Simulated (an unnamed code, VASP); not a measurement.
**One calculation of LiF, two programs**

Contents of INCAR:

```
SYSTEM = LiF
  PREC = Accurate
  ENCUT = 750
  EDIFF = 1E-6
  ISMEAR = 0
  SIGMA = 0.02
  LREAL = .FALSE.
  LASPH = .TRUE.
  NELM = 120
  ALGO = Normal
  ISIF = 2
  LWAVE = .FALSE.
  LCHARG = .FALSE.
  GGA = PE
  NBANDS = 12
  GGA_COMPAT = .FALSE.
```

KPOINTS

```
Automatic mesh
0
G
  10 10 10
  0 0 0
```

The input POSCAR:

```
LiF
1.0
    0.0000000000      2.0736545649      2.0736545649
    2.0736545649      0.0000000000      2.0736545649
    2.0736545649      2.0736545649      0.0000000000
Li F
1 1
Direct
    0.0000000000      0.0000000000      0.0000000000
    0.5000000000      0.5000000000      0.5000000000
```

Input for the unnamed code:

```yaml
crystal:
  lattice:
    - [0.0, 2.0736545649, 2.0736545649]
    - [2.0736545649, 0.0, 2.0736545649]
    - [2.0736545649, 2.0736545649, 0.0]
  atoms:
    - { symbol: Li, position: [0.0, 0.0, 0.0] }
    - { symbol: F, position: [0.5, 0.5, 0.5] }
basis:
  ecutwfc: 600.0
kpoints:
  mp_grid: { grid: [10, 10, 10] }
hamiltonian:
  xc: pbe
  pseudopotentials: { kind: paw }
scf:
  occupations: { method: gaussian, width: 0.02 }
output:
  forces: true
  stress: true
  eigenvalues: true
```

Alike in both runs: task single point; functional PBE; k mesh 10 × 10 × 10; occupations gaussian, width 0.02 eV; no spin polarisation.

|  | VASP | unnamed code |
| --- | --- | --- |
| version | VASP 6.6.1 | unnamed code |
| potentials or method | VASP PAW PBE potentials, release 64 (Li_sv, F) | scalar-relativistic, plane waves, PAW |
| plane-wave cutoff (eV) | 750 | 600 |
| valence electrons in the cell | 10 | 10 |

|  | VASP | unnamed code | unnamed code less VASP |
| --- | --- | --- | --- |
| gap on the k mesh at the Fermi level (eV) | 8.34 | 8.35 | +0.008 |
| least direct gap on the mesh (eV) | 8.34 | 8.35 | +0.008 |
| pressure (GPa) | -4.1 | -3.5 | +0.60 |

With one functional, cell and mesh, what is left measures potentials, basis and numerics.

Cost of the runs:

|  | unnamed code | VASP |
| --- | --- | --- |
| wall time | 0.98 s | not given |
| run on | 1 thread | 1 core |
| processor | Arm Neoverse V2 | Intel Xeon Platinum 8259CL (Skylake/Cascade Lake) |
| launch command | `dft run input.yaml --threads 1 --pin off --max-ram 3072MiB --backend cpu --events-out ev --progress --plain --runs-dir out` | `mpirun -np 1 vasp_std > vasp.out` |

Each time is that of a single run on a host shared with other jobs, which can slow it. A run may also have computed things that aren't shown. The unnamed code was a development build.
